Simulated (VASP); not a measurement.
Write the native input for VASP 6.6.1 that does the following.

```
Task                   : single point
Functional             : PBE
Potentials or basis    : VASP PAW PBE potentials, release 64 (Ca_sv, Mn_pv, Bi_d)
Cutoff                 : 500 eV
k mesh                 : 12 × 12 × 6
Occupations            : gaussian, width 0.05 eV
Spin                   : no spin polarisation
Dipole correction      : no
Further INCAR settings : ALGO = Normal; EDIFF = 1e-06; NBANDS = 41
```

The structure of CaMn2Bi2 lies in POSCAR:

```
CaMn2Bi2
1.0
    3.8299087914      0.0000000000      0.0000000000
   -1.9149543957      3.3167983076      0.0000000000
    0.0000000000      0.0000000000      8.9381829794
Ca Mn Bi
1 2 2
Direct
    0.0000000000      0.0000000000      0.0000000000
    0.6666666667      0.3333333333      0.5564272645
    0.3333333333      0.6666666667      0.4435727355
    0.6666666667      0.3333333333      0.2624932126
    0.3333333333      0.6666666667      0.7375067874
```

These files were run (other wordings do the same):

INCAR

```
SYSTEM = CaMn2Bi2
ALGO     = Normal         ! electronic algorithm
EDIFF    = 1E-6           ! SCF threshold, eV
ENCUT    = 500            ! plane-wave cutoff, eV
GGA      = PE             ! functional
GGA_COMPAT= .False.      
ISIF     = 2              ! what is computed and relaxed
ISMEAR   = 0              ! smearing method
LASPH    = .True.         ! aspherical terms in the spheres
LCHARG   = .False.        ! write CHGCAR
LREAL    = .False.        ! projectors in reciprocal space
LWAVE    = .False.        ! write WAVECAR
NBANDS   = 41             ! bands
NELM     = 120            ! most SCF steps
PREC     = Accurate       ! precision mode
SIGMA    = 0.05           ! smearing width, eV
```

KPOINTS

```
k-points
0
Gamma
  12 12 6
  0 0 0
```

Potentials or basis: VASP PAW PBE potentials, release 64 (Ca_sv, Mn_pv, Bi_d).

Command:

```console
$ cat potpaw_PBE.64/Ca_sv/POTCAR potpaw_PBE.64/Mn_pv/POTCAR potpaw_PBE.64/Bi_d/POTCAR > POTCAR
$ mpirun -np 1 vasp_std > vasp.out
```

Results of the run:

```json
{
  "Pressure": "1.3 GPa",
  "Largest force": "0.018 eV/Å",
  "Band gap on the k mesh": "zero (bands 33 and 34 overlap by 0.43 eV)"
}
```

Caveat: spin-orbit coupling is left out, which moves the levels of the heavy elements; the run has no spin polarisation.

It took 17 min on 1 thread of Oxide Virtual Turin-like Processor, with other jobs on the host, peak memory 0.48 GiB.
